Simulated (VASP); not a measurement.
# Ti4Al12H (a cell with a defect) in VASP: further runs

Runs on Ti4Al12H (a cell with a defect). Level: PBE. Tasks: single point.

Program: VASP 6.6.1. These are calculated values, not measurements. Logs are shortened: lines on timing, memory, paths and dates and some standing lists are left out, and cuts for length are marked.

**1. The cell of the first run**

The cell holds a defect, 17 atoms: a = 6.893 Å, b = 6.893 Å, c = 6.893 Å, α = 109.47°, β = 109.47°, γ = 109.47°.

**2. Single point, PBE (with an interstitial atom, then relaxed in part)**

INCAR reads:

```
  PREC = Accurate
  ENCUT = 450
  EDIFF = 1E-6
  ISMEAR = 0
  SIGMA = 0.1
  LREAL = F
  LASPH = T
  NELM = 300
  ALGO = All
  ISIF = 2
  LWAVE = F
  LCHARG = F
  GGA = PE
  NBANDS = 56
  GGA_COMPAT = F
  ISEARCH = 1
  KPAR = 4
```

KPOINTS reads:

```
regular mesh
0
Gamma
  5 5 5
```

POSCAR reads:

```
Ti4Al12H
1.0
   -3.9797267091      3.9797267091      3.9797267091
    3.9797267091     -3.9797267091      3.9797267091
    3.9797267091      3.9797267091     -3.9797267091
Ti Al H
4 12 1
Direct
    0.4923381299      0.4923381299      0.0000000000
    0.0076618701      0.0076618701      0.0000000000
    0.0000000000      0.5000000000      0.5000000000
    0.5000000000      0.0000000000      0.5000000000
    0.2500000000      0.2500000000      0.5000000000
    0.7500000000      0.7500000000      0.5000000000
    0.7500000000      0.2500000000      0.0000000000
    0.2500000000      0.7500000000      0.0000000000
    0.2500000000      0.5100299773      0.2600299773
    0.7500000000     -0.0031289746      0.2468710254
    0.7500000000      0.5031289746      0.7531289746
    0.2500000000     -0.0100299773      0.7399700227
    0.5100299773      0.2500000000      0.2600299773
   -0.0031289746      0.7500000000      0.2468710254
   -0.0100299773      0.2500000000      0.7399700227
    0.5031289746      0.7500000000      0.7531289746
    0.2500000000      0.2500000000      0.0000000000
```

Potentials or basis: VASP PAW PBE potentials, release 64 (Ti_sv, Al, H).

The run is started by

```console
> cat potpaw_PBE.64/Ti_sv/POTCAR potpaw_PBE.64/Al/POTCAR potpaw_PBE.64/H/POTCAR > POTCAR
> mpirun -np 4 vasp_std > vasp.out
```

OUTCAR:

```text
PREC = Accurate
   ENCUT = 450
   EDIFF = 1E-6
   ISMEAR = 0
   LREAL = F
   LASPH = T
   NELM = 300
   ISIF = 2
   GGA = PE

 ion  position               nearest neighbor table
   1  0.492  0.492  0.000-   6 2.81   5 2.81   8 2.81   7 2.81  13 2.83   9 2.83  12 2.83  15 2.83
                            16 2.84  10 2.84  11 2.84  14 2.84
   2  0.008  0.008  0.000-   5 2.81   6 2.81   8 2.81   7 2.81  13 2.83  12 2.83  15 2.83   9 2.83
                            10 2.84  14 2.84  11 2.84  16 2.84
   3  0.000  0.500  0.500-   9 2.76  12 2.76  13 2.76  15 2.76   6 2.81   8 2.81   5 2.81   7 2.81
                            11 2.83  14 2.83  16 2.83  10 2.83
   4  0.500  0.000  0.500-   9 2.76  12 2.76  13 2.76  15 2.76   6 2.81   7 2.81   5 2.81   8 2.81
                            16 2.83  10 2.83  11 2.83  14 2.83
   5  0.250  0.250  0.500-   3 2.81   4 2.81  11 2.81  16 2.81  14 2.81  10 2.81   1 2.81   2 2.81
                             9 2.82  12 2.82  13 2.82  15 2.82
   6  0.750  0.750  0.500-   3 2.81   4 2.81  10 2.81  11 2.81  14 2.81  16 2.81   2 2.81   1 2.81
                            12 2.82  15 2.82  13 2.82   9 2.82
   7  0.750  0.250  0.000-   3 2.81   4 2.81  11 2.81  14 2.81  10 2.81  16 2.81   1 2.81   2 2.81
                            13 2.82  15 2.82   9 2.82  12 2.82
   8  0.250  0.750  0.000-   4 2.81   3 2.81  14 2.81  16 2.81  10 2.81  11 2.81   1 2.81   2 2.81
                             9 2.82  12 2.82  15 2.82  13 2.82
   9  0.250  0.510  0.260-  17 2.07   4 2.76   3 2.76  16 2.78  14 2.78   8 2.82   5 2.82   6 2.82
                             7 2.82   2 2.83   1 2.83  13 2.93  15 2.93
  10  0.750  0.997  0.247-  13 2.78  15 2.78  14 2.78  16 2.78   6 2.81   7 2.81   5 2.81   8 2.81
                             4 2.83   3 2.83   1 2.84   2 2.84
  11  0.750  0.503  0.753-  13 2.78  15 2.78  14 2.78  16 2.78   7 2.81   8 2.81   6 2.81   5 2.81
                             3 2.83   4 2.83   2 2.84   1 2.84
  12  0.250  0.990  0.740-  17 2.07   4 2.76   3 2.76  16 2.78  14 2.78   8 2.82   5 2.82   7 2.82
                             6 2.82   2 2.83   1 2.83  15 2.93  13 2.93
  13  0.510  0.250  0.260-  17 2.07   4 2.76   3 2.76  11 2.78  10 2.78   7 2.82   5 2.82   6 2.82
                             8 2.82   1 2.83   2 2.83   9 2.93  12 2.93
  14  0.997  0.750  0.247-   9 2.78  12 2.78  11 2.78  10 2.78   6 2.81   8 2.81   5 2.81   7 2.81
                             3 2.83   4 2.83   2 2.84   1 2.84
  15  0.990  0.250  0.740-  17 2.07   4 2.76   3 2.76  11 2.78  10 2.78   7 2.82   5 2.82   8 2.82
                             6 2.82   2 2.83   1 2.83   9 2.93  12 2.93
  16  0.503  0.750  0.753-   9 2.78  12 2.78  11 2.78  10 2.78   7 2.81   8 2.81   6 2.81   5 2.81
                             4 2.83   3 2.83   2 2.84   1 2.84
  17  0.250  0.250  0.000-   9 2.07  12 2.07  13 2.07  15 2.07

  LATTYP: Found a body centered cubic cell.
 ALAT       =     7.9594534182

  Lattice vectors:

 A1 = (  -3.9797267091,   3.9797267091,   3.9797267091)
 A2 = (   3.9797267091,  -3.9797267091,   3.9797267091)
 A3 = (   3.9797267091,   3.9797267091,  -3.9797267091)

Analysis of symmetry for initial positions (statically):
=====================================================================
 Subroutine PRICEL returns:
 Original cell was already a primitive cell.

 Routine SETGRP: Setting up the symmetry group for a
 body centered cubic supercell.

 Subroutine GETGRP returns: Found 16 space group operations
 (whereof  8 operations were pure point group operations)
 out of a pool of 48 trial point group operations.

The static configuration has the point symmetry C_4v.
 The point group associated with its full space group is D_4h.

Analysis of symmetry for dynamics (positions and initial velocities):
=====================================================================
 Subroutine PRICEL returns:
 Original cell was already a primitive cell.

 Routine SETGRP: Setting up the symmetry group for a
 body centered cubic supercell.

 Subroutine GETGRP returns: Found 16 space group operations
 (whereof  8 operations were pure point group operations)
 out of a pool of 48 trial point group operations.

The dynamic configuration has the point symmetry C_4v.
 The point group associated with its full space group is D_4h.

 Subroutine INISYM returns: Found 16 space group operations
 (whereof  8 operations are pure point group operations),
 and found     1 'primitive' translations

----------------------------------------------------------------------------------------

                                     Primitive cell

  volume of cell :     252.1272

  direct lattice vectors                    reciprocal lattice vectors
    -3.979726709  3.979726709  3.979726709     0.000000000  0.125636768  0.125636768
     3.979726709 -3.979726709  3.979726709     0.125636768  0.000000000  0.125636768
     3.979726709  3.979726709 -3.979726709     0.125636768  0.125636768  0.000000000

  length of vectors
     6.893088860  6.893088860  6.893088860     0.177677221  0.177677221  0.177677221

  position of ions in fractional coordinates (direct lattice)
     0.492338130  0.492338130  0.000000000
     0.007661870  0.007661870  0.000000000
     0.000000000  0.500000000  0.500000000
     0.500000000  0.000000000  0.500000000
     0.250000000  0.250000000  0.500000000
     0.750000000  0.750000000  0.500000000
[... 9 lines left out ...]
     0.503128975  0.750000000  0.753128975
     0.250000000  0.250000000  0.000000000

  ion indices of the primitive-cell ions
   primitive index   ion index
                 1           1
                 2           2
                 3           3
                 4           4
                 5           5
                 6           6
[... 9 lines left out ...]
                16          16
                17          17

----------------------------------------------------------------------------------------

 KPOINTS: regular mesh

Automatic generation of k-mesh.
 Grid dimensions read from file:
 generate k-points for:    5    5    5

 Generating k-lattice:

  Cartesian coordinates                     Fractional coordinates (reciprocal lattice)
     0.000000000  0.025127354  0.025127354     0.200000000  0.000000000  0.000000000
     0.025127354  0.000000000  0.025127354     0.000000000  0.200000000  0.000000000
     0.025127354  0.025127354  0.000000000     0.000000000  0.000000000  0.200000000

  Length of vectors
     0.035535444  0.035535444  0.035535444

  Shift w.r.t. Gamma in fractional coordinates (k-lattice)
     0.000000000  0.000000000  0.000000000

 Subroutine IBZKPT returns following result:
 ===========================================

 Found     18 irreducible k-points:

 Following reciprocal coordinates:
            Coordinates               Weight
  0.000000  0.000000  0.000000      1.000000
  0.200000  0.000000  0.000000      8.000000
  0.000000  0.000000  0.200000      4.000000
  0.400000  0.000000  0.000000      8.000000
  0.000000  0.000000  0.400000      4.000000
  0.200000  0.200000  0.000000      8.000000
[... 10 lines left out ...]
 -0.400000  0.400000  0.400000      4.000000
  0.400000  0.400000 -0.400000      2.000000
   k-points           NKPTS =     18   k-points in BZ     NKDIM =     18   number of bands    NBANDS=     56
   number of dos      NEDOS =    301   number of ions     NIONS =     17
   total plane-waves  NPLWV = 110592
   dimension x,y,z NGX =    48 NGY =   48 NGZ =   48
   dimension x,y,z NGXF=    96 NGYF=   96 NGZF=   96
   ions per type =               4  12   1
   NGX,Y,Z   is equivalent  to a cutoff of  11.58, 11.58, 11.58 a.u.
   NGXF,Y,Z  is equivalent  to a cutoff of  23.15, 23.15, 23.15 a.u.
 SYSTEM =  unknown system
   PREC   = accura    normal or accurate (medium, high low for compatibility)
   ISTART =      0    job   : 0-new  1-cont  2-samecut
   ICHARG =      2    charge: 1-file 2-atom 10-const
   ISPIN  =      1    spin polarized calculation?
   LNONCOLLINEAR =      F non collinear calculations
   LSORBIT =      F    spin-orbit coupling
   LASPH  =      T    aspherical Exc in radial PAW
   ENCUT  =  450.0 eV  33.07 Ry    5.75 a.u.  11.92 11.92 11.92*2*pi/ulx,y,z
   NELM   =    300;   NELMIN=  2; NELMDL= -5     # of ELM steps
   EDIFF  = 0.1E-05   stopping-criterion for ELM
   LREAL  =      F    real-space projection
   EDIFFG = 0.1E-04   stopping-criterion for IOM
   NSW    =      0    number of steps for IOM
   IBRION =     -1    ionic relax: 0-MD 1-quasi-New 2-CG
   NFREE  =      0    steps in history (QN), initial steepest desc. (CG)
   ISIF   =      2    stress and relaxation
   ISYM   =      2    0-nonsym 1-usesym 2-fastsym
   POTIM  = 0.5000    time-step for ionic-motion
   TEBEG  =    0.0;   TEEND  =   0.0 temperature during run
   PSTRESS=    0.0 pullay stress
   NELECT =      85.0000    total number of electrons
   NUPDOWN=      -1.0000    fix difference up-down
   EMIN   =  10.00;   EMAX   =-10.00  energy-range for DOS
   EFERMI =   0.00;   METHOD = LEGACY
   ISMEAR =     0;   SIGMA  =   0.10  broadening in eV -4-tet -1-fermi 0-gaus
   EFERMI_NEDOS =   21; number of points for ismear=-14 and -15
   IALGO  =     58    algorithm
   IMIX   =      4    mixing-type and parameters
     AMIX     =   0.40;   BMIX     =  1.00
     AMIX_MAG =   1.60;   BMIX_MAG =  1.00
  volume/ion in A,a.u.               =      14.83       100.08
  Fermi-wavevector in a.u.,A,eV,Ry     =   1.139396  2.153146 17.663389  1.298222
  Thomas-Fermi vector in A             =   2.276099
   LORBIT       =      0    0 simple, 1 ext, 2 COOP (PROOUT), +10 PAW based schemes
   GGA     = PE    functional components
   LHFCALC =     F    Hartree Fock is set to
   AEXX    =    0.0000 exact exchange contribution
   IVDW    =     0    specifies the selected vdW correction
   LEPSILON=     F    determine dielectric tensor
   LRPA    =     F    only Hartree local field effects (RPA)
 non-spin polarized calculation
 Gauss-broadening in eV      SIGMA  =   0.10
  energy-cutoff  :      450.00
  volume of cell :      252.13
 maximum number of plane-waves:      5483
   NGX = 23   NGY = 23   NGZ = 23

 number of electron      84.9999971 magnetization

 Free energy of the ion-electron system (eV)
  ---------------------------------------------------
  ext. energy  EPLUGINS =         0.00000000
  ---------------------------------------------------
  free energy    TOTEN  =       -84.60445996 eV

  energy without entropy =      -84.55764432  energy(sigma->0) =      -84.58105214

 E-fermi :   9.0644     XC(G=0): -10.8023

 val. band max:        9.0308492780   @ k =   0.2000   0.0000   0.0000
 cond. band min:       9.0708223267   @ k =   0.0000   0.0000   0.2000
 fundamental gap:      0.0399730487
 Fermi energy:         9.0644398795

 k-point     1 :       0.0000    0.0000    0.0000
  band No.  band energies     occupation
      1     -47.9725      2.00000
      2     -47.9713      2.00000
      3     -47.9385      2.00000
      4     -47.9377      2.00000
      5     -24.3421      2.00000
      6     -24.3128      2.00000
[... 46 lines left out ...]
     53      10.0984      0.00000
     54      10.1501      0.00000

 k-point     2 :       0.2000    0.0000    0.0000
  band No.  band energies     occupation
      1     -47.9724      2.00000
      2     -47.9713      2.00000
      3     -47.9384      2.00000
      4     -47.9378      2.00000
      5     -24.3403      2.00000
      6     -24.3146      2.00000
[... 46 lines left out ...]
     53      10.3687      0.00000
     54      10.5131      0.00000
[... 853 lines left out ...]
     53      10.3058      0.00000
     54      10.3802      0.00000

 k-point    18 :       0.4000    0.4000   -0.4000
  band No.  band energies     occupation
      1     -47.9724      2.00000
      2     -47.9714      2.00000
      3     -47.9385      2.00000
      4     -47.9379      2.00000
      5     -24.3404      2.00000
      6     -24.3146      2.00000
[... 46 lines left out ...]
     53      10.2964      0.00000
     54      10.4300      0.00000
 [bands above 54 left out]

------------------------ aborting loop because EDIFF is reached ----------------------------------------

  FORCE on cell =-STRESS in cart. coord.  units (eV):
  Direction    XX          YY          ZZ          XY          YZ          ZX
  --------------------------------------------------------------------------------------
  -------------------------------------------------------------------------------------
  Total        2.1039908      2.1039908      0.8630039      0.0000000      0.0000000      0.0000000
  in kB       13.3701010     13.3701010      5.4840777      0.0000000      0.0000000      0.0000000
  external PRESSURE =      10.7414265 kB  Pullay stress =       0.0000000 kB

 VOLUME and BASIS-vectors are now :
 -----------------------------------------------------------------------------
  energy-cutoff  :      450.00
  volume of cell :      252.13
      direct lattice vectors                 reciprocal lattice vectors
    -3.979726709  3.979726709  3.979726709     0.000000000  0.125636768  0.125636768
     3.979726709 -3.979726709  3.979726709     0.125636768  0.000000000  0.125636768
     3.979726709  3.979726709 -3.979726709     0.125636768  0.125636768  0.000000000

 POSITION                                       TOTAL-FORCE (eV/Angst)
 -----------------------------------------------------------------------------------
      0.00000      0.00000      3.91874        -0.000000     -0.000000      0.009958
      0.00000      0.00000      0.06098        -0.000000     -0.000000     -0.009958
      3.97973      0.00000      0.00000        -0.000000      0.000000      0.000000
      0.00000      3.97973      0.00000        -0.000000     -0.000000      0.000000
      1.98986      1.98986      0.00000        -0.000000     -0.000000      0.000000
      1.98986      1.98986      3.97973        -0.000000      0.000000      0.000000
[... 9 lines left out ...]
      3.97973      2.01477      1.98986        -0.000000      0.004323      0.000000
      0.00000      0.00000      1.98986        -0.000000     -0.000000      0.000000
 -----------------------------------------------------------------------------------
    total drift:                               -0.000000     -0.000000      0.000000

  FREE ENERGIE OF THE ION-ELECTRON SYSTEM (eV)
  ---------------------------------------------------
  free  energy   TOTEN  =       -84.6044599567 eV

  energy  without entropy=      -84.5576402447  energy(sigma->0) =      -84.58105010
```

Run time: 2 min. Hardware: 4 MPI ranks of Intel Xeon 6975P-C (Granite Rapids), shared host; peak memory 0.57 GiB.

Results:

| Item | Value |
| --- | --- |
| Free energy | -84.6045 eV |
| Pressure | 1.1 GPa |
| Largest force | 0.010 eV/Å |
| Band gap on the k mesh | zero (an odd number of electrons rules out a gap without spin polarisation) |

Forces on the atoms (eV/Å):
```
Ti   0.000  0.000  0.010
Ti   0.000  0.000 -0.010
Ti   0.000  0.000  0.000
Ti   0.000  0.000  0.000
Al   0.000  0.000  0.000
Al   0.000  0.000  0.000
Al   0.000  0.000  0.000
Al   0.000  0.000  0.000
Al  -0.002  0.000  0.000
Al  -0.004  0.000  0.000
Al   0.004  0.000  0.000
Al   0.002  0.000  0.000
Al   0.000 -0.002  0.000
Al   0.000 -0.004  0.000
Al   0.000  0.002  0.000
Al   0.000  0.004  0.000
H    0.000  0.000  0.000
```

Caveat: the cell differs from its parent crystal (with an interstitial atom, then relaxed in part).

[end of part 1 of 2]

The gap in the log of VASP goes by the Fermi energy; the results here count the filled bands.